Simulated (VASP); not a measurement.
Write the native input for VASP 6.6.1 that does the following.

- Task: single point
- Functional: BLYP
- Potentials or basis: VASP PAW PBE potentials, release 64 (Zr_sv)
- Cutoff: 520 eV
- k mesh: 13 × 13 × 4
- Occupations: fermi-dirac, width 0.1 eV
- Spin: no spin polarisation
- Dipole correction: no
- Further INCAR settings: ALGO = Normal; EDIFF = 1e-06; NBANDS = 32

The structure of Zr lies in POSCAR:

```
Zr
1.0
    3.2077470649      0.0000000000      0.0000000000
   -1.6038735325      2.7779904471      0.0000000000
    0.0000000000      0.0000000000     10.4292668501
Zr
4
Direct
    0.0000000000      1.0000000000      0.0000000000
    0.0000000000      1.0000000000      0.5000000000
    0.3333333333      0.6666666667      0.2500000000
    0.6666666667      0.3333333333      0.7500000000
```

These files were run (other wordings do the same):

INCAR

```
  PREC = Accurate
  ENCUT = 520
  EDIFF = 1E-6
  ISMEAR = -1
  SIGMA = 0.1
  LREAL = F
  LASPH = T
  NELM = 60
  ALGO = Normal
  ISIF = 2
  LWAVE = F
  LCHARG = T
  GGA = B5
  ALDAX = 1.0
  AGGAX = 1.0
  AGGAC = 1.0
  ALDAC = 0.0
  LELF = T
  LVHAR = T
  NBANDS = 32
```

KPOINTS

```
regular mesh
0
Gamma
  13 13 4
```

Potentials or basis: VASP PAW PBE potentials, release 64 (Zr_sv).

Command:

```bash
$ cat potpaw_PBE.64/Zr_sv/POTCAR > POTCAR
$ mpirun -np 1 vasp_std > vasp.out
```

Results of the run:

```yaml
Pressure: 3.9 GPa
Band_gap_on_the_k_mesh: zero (bands 24 and 25 overlap by 1.29 eV)
```

Caveat: the cell stands under pressure; the PAW data sets were made with another functional, which shifts forces and pressure a little.

Run time: 3.5 min on 1 thread of Oxide Virtual Turin-like Processor (shared host), peak memory 0.24 GiB.
